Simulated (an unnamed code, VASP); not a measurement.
# One calculation of MoS2, two programs

```
Mo S
1.0
     3.06300    0.00000    0.00000
    -1.53150    2.65264    0.00000
     0.00000    0.00000   14.17619
Mo S
2 4
Direct
  0.33333 0.66667 0.25000
  0.66667 0.33333 0.75000
  0.33333 0.66667 0.62599
  0.66667 0.33333 0.12599
  0.33333 0.66667 0.87401
  0.66667 0.33333 0.37401
```

Alike in both runs: task single point; functional PBEsol; k mesh 12 × 12 × 4; no spin polarisation.

```csv
,VASP,unnamed code
version,VASP 6.6.1,unnamed code
potentials or method,"VASP PAW PBE potentials, release 64 (Mo_sv, S)","scalar-relativistic, plane waves, PAW"
plane-wave cutoff (eV),520,420
occupations,"methfessel-paxton of order 1, width 0.125 eV","cold, width 0.2 eV"
valence electrons in the cell,52,52
```

VASP gave:

* gap on the k mesh at the Fermi level (eV): 0.87
* least direct gap on the mesh (eV): 1.50
* pressure (GPa): -9.8
* traceless stress, the component that is largest in VASP (GPa): -16.73
* rms of the force components (eV/Å): 1.244

Which values does the unnamed code return?

gap on the k mesh at the Fermi level (eV): 0.86; least direct gap on the mesh (eV): 1.49; pressure (GPa): -9.8; traceless stress, the component that is largest in VASP (GPa): -16.70; rms of the force components (eV/Å): 1.246.

VASP's potentials were made for PBE, not for PBEsol. Atom by atom the forces differ by 0.001 eV/Å (rms over components).

How long it took:

- unnamed code: 5.5 s of wall time on 2 threads of an AMD EPYC 7R43 (Zen 3), started by `dft run input.yaml --threads 2 --pin off --max-ram 4096MiB --backend cpu --events-out ev --progress --plain --runs-dir out`.

Each time is that of a single run on a shared host, so it is rough. A run may also have computed things that aren't shown. The unnamed code was a development build.
